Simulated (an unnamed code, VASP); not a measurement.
**Fe2As: VASP beside the unnamed code**

```
CELL_PARAMETERS angstrom
0.00000 3.56531 3.56531
3.56531 0.00000 3.56531
3.56531 3.56531 0.00000
ATOMIC_POSITIONS crystal
As 0.00000 0.00000 0.00000
As 0.25000 0.25000 0.25000
Fe 0.62500 0.62500 0.62500
Fe 0.12500 0.62500 0.62500
Fe 0.62500 0.62500 0.12500
Fe 0.62500 0.12500 0.62500
```

Alike in both runs: task single point; functional r2SCAN; dispersion D4; k mesh 5 × 5 × 5; occupations fermi-dirac, width 0.104 eV; no spin polarisation.

|  | VASP | unnamed code |
| --- | --- | --- |
| version | VASP 6.6.1 | unnamed code |
| potentials or method | VASP PAW PBE potentials, release 64 (As, Fe) | PAW plane waves |
| plane-wave cutoff (eV) | 660 | 500 |
| valence electrons in the cell | 42 | 94 |

VASP gave:

- gap on the k mesh at the Fermi level (eV): none
- pressure (GPa): -26.8

Task: Estimate the unnamed code's values.

Result: gap on the k mesh at the Fermi level (eV): none; pressure (GPa): -26.9.

VASP's potentials were made for PBE, not for r2SCAN. A gap of «none» marks a metal or a gap that the smearing closes. VASP's potentials hold 42 valence electrons a cell and the unnamed code's 94, so a difference there can come from the potentials and not from the codes.

Cost of the runs:

|  | VASP | unnamed code |
| --- | --- | --- |
| wall time | not given | 7.4 s |
| run on | 1 core | 1 thread |
| processor | Intel Xeon 8481C | Intel Xeon Platinum 8488C (Sapphire Rapids) |
| launch command | `mpirun -np 1 vasp_std > vasp.out` | `dft run input.yaml --threads 1 --pin off --max-ram 2560MiB --backend cpu --events-out ev --progress --plain --runs-dir out` |

Each time is that of a single run on a shared host, so it is rough. A run may also have computed things that aren't shown. The unnamed code was a development build. These times show the scale of the cost.
